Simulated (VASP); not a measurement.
A run of VASP 6.6.1 is set up as follows.

POSCAR

```
GaP
1.0
    0.0000000000      2.7258487671      2.7258487671
    2.7258487671      0.0000000000      2.7258487671
    2.7258487671      2.7258487671      0.0000000000
Ga P
1 1
Direct
    0.0000000000      0.0000000000      0.0000000000
    0.2500000000      0.2500000000      0.2500000000
```

The input INCAR.step1:

```
SYSTEM = GaP
PREC     = Accurate       ! precision mode
ENCUT    = 550            ! plane-wave cutoff, eV
ISMEAR   = 0              ! smearing method
SIGMA    = 0.02           ! smearing width, eV
LREAL    = .FALSE.        ! projectors in reciprocal space
LASPH    = .TRUE.         ! aspherical terms in the spheres
NELM     = 120            ! most SCF steps
NBANDS   = 16             ! bands
GGA      = PE             ! functional
ALGO     = Normal         ! electronic algorithm
EDIFF    = 1E-5           ! SCF threshold, eV
LWAVE    = .TRUE.         ! write WAVECAR
LCHARG   = .FALSE.        ! write CHGCAR
GGA_COMPAT= .FALSE.
```

Contents of INCAR.step2:

```
SYSTEM = GaP
PREC     = Accurate       ! precision mode
ENCUT    = 550            ! plane-wave cutoff, eV
EDIFF    = 1E-6           ! SCF threshold, eV
ISMEAR   = 0              ! smearing method
SIGMA    = 0.02           ! smearing width, eV
LREAL    = .FALSE.        ! projectors in reciprocal space
LASPH    = .TRUE.         ! aspherical terms in the spheres
NELM     = 120            ! most SCF steps
ALGO     = Normal         ! electronic algorithm
ISIF     = 2              ! what is computed and relaxed
LWAVE    = .FALSE.        ! write WAVECAR
LCHARG   = .TRUE.         ! write CHGCAR
METAGGA  = R2SCAN         ! meta-GGA
LMIXTAU  = .TRUE.       
LELF     = .TRUE.         ! ELF
LVHAR    = .TRUE.       
NBANDS   = 16             ! bands
ISTART   = 1            
GGA_COMPAT= .FALSE.
```

KPOINTS

```
regular mesh
0
G
  8 8 8
  0 0 0
```

Potentials or basis: VASP PAW PBE potentials, release 64 (Ga_d, P).

Run with:

```sh
$ cat potpaw_PBE.64/Ga_d/POTCAR potpaw_PBE.64/P/POTCAR > POTCAR
$ cp INCAR.step1 INCAR
$ mpirun -np 1 vasp_std > vasp.out
$ cp INCAR.step2 INCAR
$ mpirun -np 1 vasp_std > vasp.out
```

**Question.** Estimate the pressure.

**Answer.** -0.1 GPa.

**Question.** What does it give for the band gap on the k mesh?

**Answer.** 1.90 eV (least direct gap 2.34 eV).

Caveat: the PAW data sets were made with another functional, which shifts forces and pressure a little. A k mesh can miss the band edges.

Cost: the r2SCAN single point behind this (2 atoms in its input) needed 84 s of wall time on one MPI rank of Intel Xeon (Emerald Rapids). The host was shared, so the time is rough.
